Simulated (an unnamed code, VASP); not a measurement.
**One calculation of TeAs2, two programs**

```
Te As
1.0
    -3.55645    3.55645    2.94052
     3.55645   -3.55645    2.94052
     3.55645    3.55645   -2.94052
Te As
2 4
Direct
  0.75000 0.25000 0.50000
  0.00000 0.00000 0.00000
  0.37500 0.62500 0.25000
  0.37500 0.12500 0.75000
  0.37500 0.62500 0.75000
  0.87500 0.62500 0.25000
```

Alike in both runs: task single point; functional PBE; k mesh 8 × 8 × 8; occupations fermi-dirac, width 0.1 eV; no spin polarisation.

|  | VASP | unnamed code |
| --- | --- | --- |
| version | VASP 6.6.1 | unnamed code |
| potentials or method | VASP PAW PBE potentials, release 64 (Te, As) | scalar-relativistic, plane waves, PAW |
| plane-wave cutoff (eV) | 520 | 420 |
| valence electrons in the cell | 32 | 92 |

|  | VASP | unnamed code | unnamed code less VASP |
| --- | --- | --- | --- |
| gap on the k mesh at the Fermi level (eV) | none | none | - |
| pressure (GPa) | -0.6 | -0.6 | -0.03 |
| traceless stress, the component that is largest in VASP (GPa) | -0.73 | -0.75 | -0.021 |

A gap of «none» marks a metal or a gap that the smearing closes. With one functional, cell and mesh, what is left measures potentials, basis and numerics. VASP's potentials hold 32 valence electrons a cell and the unnamed code's 92, so a difference there can come from the potentials and not from the codes.

Spin-orbit coupling is off throughout.

How long it took:

- unnamed code: 8.3 s of wall time on 1 thread of an AMD EPYC 9R45 (Zen 5), started by `dft run input.yaml --threads 1 --pin off --max-ram 2560MiB --backend cpu --events-out ev --progress --plain --runs-dir out`.

Each time is that of a single run on a host shared with other jobs, which can slow it. A run may also have computed things that aren't shown. The unnamed code was a development build.
